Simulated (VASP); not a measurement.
# Dy2Be3O (P-62m) in VASP: further runs, part 2 of 2

VASP 6.6.1. The steps go on from the part before.

### Step 3. Relaxation of cell and atoms, PBE

Contents of INCAR:

```
  ALGO = Normal
  EDIFF = 1E-7
  EDIFFG = -0.04
  ENCUT = 600
  GGA = PE
  GGA_COMPAT = False
  IBRION = 2
  ISIF = 3
  ISMEAR = 0
  LASPH = True
  LCHARG = False
  LMAXMIX = 6
  LREAL = False
  LWAVE = False
  NELM = 200
  NELMIN = 4
  NSW = 90
  PREC = Accurate
  SIGMA = 0.1
```

Contents of KPOINTS:

```
k-points
0
Gamma
  6 6 4
```

Contents of POSCAR:

```
Dy2Be3O
1.0
    4.9995821200      0.0000000000      0.0000000000
   -2.4997910600      4.3297651200      0.0000000000
    0.0000000000      0.0000000000      4.2710308800
Dy Be O
2 3 1
Direct
    0.3333333300      0.6666666700      0.0000000000
    0.6666666700      0.3333333300      0.0000000000
    0.4852798400      0.0000000000      0.5000000000
    0.0000000000      0.4852798400      0.5000000000
    0.5147201600      0.5147201600      0.5000000000
    0.0000000000      0.0000000000      0.0000000000
```

Potentials or basis: VASP PAW PBE potentials, release 64 (Dy_3, Be, O), 4f in core.

Run with:

```sh
$ cat potpaw_PBE.64/Dy_3/POTCAR potpaw_PBE.64/Be/POTCAR potpaw_PBE.64/O/POTCAR > POTCAR
$ mpirun -np 1 vasp_std > vasp.out
```

OUTCAR:

```text
EDIFF = 1E-7
   EDIFFG = -0.04
   ENCUT = 600
   GGA = PE
   IBRION = 2
   ISIF = 3
   ISMEAR = 0
   LASPH = True
   LREAL = False
   NELM = 200
   NELMIN = 4
   NSW = 90
   PREC = Accurate

 ion  position               nearest neighbor table
   1  0.333  0.667  0.000-   3 2.58   3 2.58   4 2.58   4 2.58   5 2.58   5 2.58   2 2.89   6 2.89
                             2 2.89   6 2.89   6 2.89   2 2.89
   2  0.667  0.333  0.000-   4 2.58   4 2.58   3 2.58   3 2.58   5 2.58   5 2.58   1 2.89   6 2.89
                             1 2.89   6 2.89   6 2.89   1 2.89
   3  0.485  0.000  0.500-   1 2.58   1 2.58   2 2.58   2 2.58
   4  0.000  0.485  0.500-   2 2.58   2 2.58   1 2.58   1 2.58
   5  0.515  0.515  0.500-   2 2.58   2 2.58   1 2.58   1 2.58
   6  0.000  0.000  0.000-   1 2.89   2 2.89   1 2.89   2 2.89   2 2.89   1 2.89

  LATTYP: Found a hexagonal cell.
 ALAT       =     4.9995821200
 C/A-ratio  =     0.8542775731

  Lattice vectors:

 A1 = (   4.9995821200,   0.0000000000,   0.0000000000)
 A2 = (  -2.4997910600,   4.3297651200,   0.0000000000)
 A3 = (   0.0000000000,   0.0000000000,   4.2710308800)

Analysis of symmetry for initial positions (statically):
=====================================================================
 Subroutine PRICEL returns:
 Original cell was already a primitive cell.

 Routine SETGRP: Setting up the symmetry group for a
 hexagonal supercell.

 Subroutine GETGRP returns: Found 12 space group operations
[... 178 lines left out ...]
  -------------------------------------------------------------------------------------
  Total       -3.3057793     -3.3057793     21.5360784      0.0000000      0.0000000     -0.0000000
  in kB      -57.2866832    -57.2866831    373.2041375      0.0000000      0.0000000     -0.0000000
  external PRESSURE =      86.2102571 kB  Pullay stress =       0.0000000 kB
[... 107 lines left out ...]
--------------------------------------- Ionic step        4  -------------------------------------------

 number of electron      29.9999997 magnetization

 E-fermi :   2.8856     XC(G=0):  -9.6952

 val. band max:        2.8748745004   @ k =   0.3333  -0.0000   0.5000
 cond. band min:       2.8987321981   @ k =   0.3333   0.3333   0.0000
 fundamental gap:      0.0238576977
 Fermi energy:         2.8856167230

 k-point     1 :       0.0000    0.0000    0.0000
  band No.  band energies     occupation
      1     -21.5906      2.00000
      2     -21.5906      2.00000
      3     -20.4123      2.00000
      4     -19.9343      2.00000
      5     -19.9343      2.00000
      6     -19.8580      2.00000
[... 610 lines left out ...]
--------------------------------------- Ionic step        8  -------------------------------------------

 number of electron      30.0000000 magnetization

 Free energy of the ion-electron system (eV)
  ---------------------------------------------------
  ext. energy  EPLUGINS =         0.00000000
  ---------------------------------------------------
  free energy    TOTEN  =       -23.27548010 eV

  energy without entropy =      -23.25963129  energy(sigma->0) =      -23.26755569

 E-fermi :   3.5939     XC(G=0): -10.1863

 val. band max:        3.5346896000   @ k =   0.3333  -0.0000   0.5000
 cond. band min:       3.6057940081   @ k =   0.3333   0.3333   0.0000
 fundamental gap:      0.0711044082
 Fermi energy:         3.5938823002

 k-point     1 :       0.0000    0.0000    0.0000
  band No.  band energies     occupation
      1     -21.2819      2.00000
      2     -21.2819      2.00000
      3     -19.7147      2.00000
      4     -18.8388      2.00000
      5     -18.8388      2.00000
      6     -18.8237      2.00000
[... 484 lines left out ...]
  FREE ENERGIE OF THE ION-ELECTRON SYSTEM (eV)
  ---------------------------------------------------
  free  energy   TOTEN  =       -23.2754800980 eV

  energy  without entropy=      -23.2596312893  energy(sigma->0) =      -23.26755569

 reached required accuracy - stopping structural energy minimisation
```

CONTCAR:

```text
Dy2Be3O
   1.00000000000000
     4.5534919679824215    0.0000000000000000    0.0000000000000000
    -2.2767459839912108    3.9434397170589564   -0.0000000000000000
     0.0000000000000000   -0.0000000000000000    5.1862749369432324
  Dy              Be              O
     2     3     1
Direct
     0.3333333300000021    0.6666666699999979    0.0000000000000000
     0.6666666699999979    0.3333333300000021    0.0000000000000000
     0.4843077712735099    0.0000000000000000    0.5000000000000000
     0.0000000000000076    0.4843077712735254    0.5000000000000000
     0.5156922287264823    0.5156922287264746    0.5000000000000000
     0.0000000000000000    0.0000000000000000    0.0000000000000000

  0.00000000E+00  0.00000000E+00  0.00000000E+00
  0.00000000E+00  0.00000000E+00  0.00000000E+00
  0.00000000E+00  0.00000000E+00  0.00000000E+00
  0.00000000E+00  0.00000000E+00  0.00000000E+00
  0.00000000E+00  0.00000000E+00  0.00000000E+00
  0.00000000E+00  0.00000000E+00  0.00000000E+00
```

Wall time 4.8 min (1 thread of Intel Xeon Platinum 8559C (Emerald Rapids), shared host); peak memory 0.26 GiB.

What came out:

```yaml
Free_energy: -23.2755 eV
Relaxed_volume: 15.52 Å³/atom
Relaxed_cell: a = 4.553 Å, b = 4.553 Å, c = 5.186 Å, α = 90.00°, β = 90.00°, γ = 120.00°
Space_group_after_relaxing_to_0.1_Å: P-62m (No. 189)
Energy_gained_by_relaxing: 430.4 meV/atom
Ionic_steps: 8
Pressure_after_relaxing: 0.0 GPa
Largest_force_after_relaxing: 0.015 eV/Å
Band_gap_on_the_k_mesh: zero (bands 15 and 16 overlap by 0.86 eV)
```

Forces in eV/Å, atoms in the order of the input:
```
Dy   0.000  0.000  0.000
Dy   0.000  0.000  0.000
Be  -0.015  0.000  0.000
Be   0.008 -0.013  0.000
Be   0.008  0.013  0.000
O    0.000  0.000  0.000
```

Stress tensor (GPa, compression positive):
```
 0.07  0.00  0.00
 0.00  0.07  0.00
 0.00  0.00 -0.05
```

The path:
| step | energy change (eV) | largest force (eV/Å) | pressure (GPa) | volume (Å³) |
| --- | --- | --- | --- | --- |
| 1 | 0.0000 | 0.0932 | 8.62 | 92.46 |
| 2 | -2.1574 | 0.0281 | -4.03 | 102.78 |
| 3 | -2.2378 | 0.0405 | -6.88 | 106.31 |
| 4 | -2.2469 | 0.0392 | -6.17 | 105.27 |
| 5 | -2.5603 | 0.0025 | -2.21 | 96.26 |
| 6 | -2.5717 | 0.0137 | -1.09 | 94.56 |
| 7 | -2.5717 | 0.0152 | -0.94 | 94.35 |
| 8 | -2.5826 | 0.0153 | 0.03 | 93.13 |

Final structure:
```
Dy Be O
1.0
     4.55349    0.00000    0.00000
    -2.27675    3.94344    0.00000
     0.00000    0.00000    5.18627
Dy Be O
2 3 1
Direct
  0.33333 0.66667 0.00000
  0.66667 0.33333 0.00000
  0.48431 0.00000 0.50000
  0.00000 0.48431 0.50000
  0.51569 0.51569 0.50000
  0.00000 0.00000 0.00000
```

Levels at points of the mesh, in eV from the Fermi level:
| k point | band 12 | band 13 | band 14 | band 15 | band 16 | band 17 | band 18 | band 19 |
| --- | --- | --- | --- | --- | --- | --- | --- | --- |
| (0.00, 0.00, 0.00) | -2.24 | -0.28 | -0.28 | 0.37 | 0.78 | 1.44 | 1.44 | 2.52 |
| (0.50, 0.00, 0.00) | -3.44 | -0.96 | -0.95 | 0.07 | 0.11 | 0.43 | 0.58 | 1.72 |
| (0.00, 0.00, 0.50) | -2.27 | -1.40 | -0.55 | -0.55 | 0.69 | 0.69 | 0.98 | 2.90 |
| (0.50, 0.00, 0.50) | -2.35 | -1.82 | -1.23 | -0.58 | 0.07 | 0.24 | 1.51 | 3.23 |

Caveat: the k points lie up to 0.30 Å⁻¹ apart in the final cell, too coarse for converged energies and pressures of a metal; a cell axis changed by over 15 % at a fixed basis, so the end point is rough; spin-orbit coupling is left out, which moves the levels of the heavy elements; the 4f electrons are frozen in the core, so they carry no moment and show no levels; the run has no spin polarisation.

The gap in the log of VASP goes by the Fermi energy; the results here count the filled bands.